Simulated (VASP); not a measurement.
A run of VASP 6.6.1 is set up as follows.

Contents of INCAR:

```
ALGO = Normal ; EDIFF = 1E-8
ENCUT = 520 ; GGA = PE
IBRION = 8 ; ISIF = 2
ISMEAR = -1 ; KPAR = 2
LASPH = T ; LCHARG = F
LREAL = F ; LWAVE = F
NBANDS = 40 ; NELM = 80
NSW = 1 ; PREC = Accurate
SIGMA = 0.15
```

File KPOINTS:

```
k-points
0
Gamma
  8 8 8
```

POSCAR

```
Mo3N4
1.0
    4.2036780530      0.0000000000      0.0000000000
    0.0000000000      4.2036780530      0.0000000000
    0.0000000000      0.0000000000      4.2036780530
Mo N
3 4
Direct
    0.5000000000      0.5000000000      0.0000000000
    0.0000000000      0.5000000000      0.5000000000
    0.5000000000      0.0000000000      0.5000000000
    0.5000000000      0.5000000000      0.5000000000
    0.5000000000      0.0000000000      0.0000000000
    0.0000000000      0.5000000000      0.0000000000
    0.0000000000      0.0000000000      0.5000000000
```

Potentials or basis: VASP PAW PBE potentials, release 64 (Mo_sv, N).

Run with:

```sh
$ cat potpaw_PBE.64/Mo_sv/POTCAR potpaw_PBE.64/N/POTCAR > POTCAR
$ mpirun -np 2 vasp_std > vasp.out
```

Estimate the highest phonon frequency at Γ.

460 cm⁻¹.

Estimate the most unstable mode.

289i cm⁻¹.

Phonon frequencies in cm⁻¹ (negative: imaginary):
```csv
q point,frequencies
"(0.000, 0.000, 0.000)",-289 -289 -289 -84 -84 -84 0 0 0 260 260 260 373 373 373 415 415 415 460 460 460
```

Caveat: some modes are imaginary.

Run time: the PBE phonon run behind this took 8.5 min on 2 MPI ranks of Intel Xeon 6975P-C (Granite Rapids). The host was shared, so the time is rough.
